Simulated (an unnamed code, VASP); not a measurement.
One calculation of BaZrO3, two programs

The input INCAR:

```
ALGO = Normal
EDIFF = 1E-6
ENCUT = 1340
GGA = PE
GGA_COMPAT = False
ISIF = 2
ISMEAR = 0
LASPH = True
LCHARG = False
LREAL = False
LWAVE = False
NBANDS = 28
NELM = 120
PREC = Accurate
SIGMA = 0.05
```

Contents of KPOINTS:

```
k-points
0
Gamma
  6 6 6
```

The input POSCAR:

```
BaZrO3
1.0
    4.1494266000      0.0000000000      0.0000000000
    0.0000000000      4.1494266000      0.0000000000
    0.0000000000      0.0000000000      4.2764411795
Ba Zr O
1 1 3
Direct
    0.0000000000      0.0000000000      0.0000000000
    0.5000000000      0.5000000000      0.5000000000
    0.0000000000      0.5000000000      0.5000000000
    0.5000000000      0.0000000000      0.5000000000
    0.5000000000      0.5000000000      0.0000000000
```

Input for the unnamed code:

```yaml
crystal:
  lattice:
    - [4.1494266, 0.0, 0.0]
    - [0.0, 4.1494266, 0.0]
    - [0.0, 0.0, 4.276441179471482]
  atoms:
    - { symbol: Ba, position: [0.0, 0.0, 0.0] }
    - { symbol: Zr, position: [0.5, 0.5, 0.5] }
    - { symbol: O, position: [0.0, 0.5, 0.5] }
    - { symbol: O, position: [0.5, 0.0, 0.5] }
    - { symbol: O, position: [0.5, 0.5, 0.0] }
basis:
  ecutwfc: 520.0
kpoints:
  mp_grid:
    grid: [6, 6, 6]
hamiltonian:
  xc: pbe
  pseudopotentials:
    kind: paw
scf:
  occupations:
    method: gaussian
    width: 0.05
output:
  stress: true
```

Alike in both runs: task single point; functional PBE; k mesh 6 × 6 × 6; occupations gaussian, width 0.05 eV; no spin polarisation.

```csv
,VASP,unnamed code
version,VASP 6.6.1,unnamed code
potentials or method,"VASP PAW PBE potentials, release 64 (Ba_sv, Zr_sv, O_h), cutoff 1340 eV","plane waves, PAW"
valence electrons in the cell,40,40
```

The unnamed code gave:

| Property | Result |
| --- | --- |
| pressure (GPa) | 4.3 |
| traceless stress, the component that is largest in VASP (GPa) | -4.56 |

Task: What did VASP give for the same quantities?

Result: Pressure (GPa): 5.3; traceless stress, the component that is largest in VASP (GPa): -4.66.

The functional is the same, so the differences come from potentials, cutoffs and numerics.

Spin-orbit coupling is off throughout.
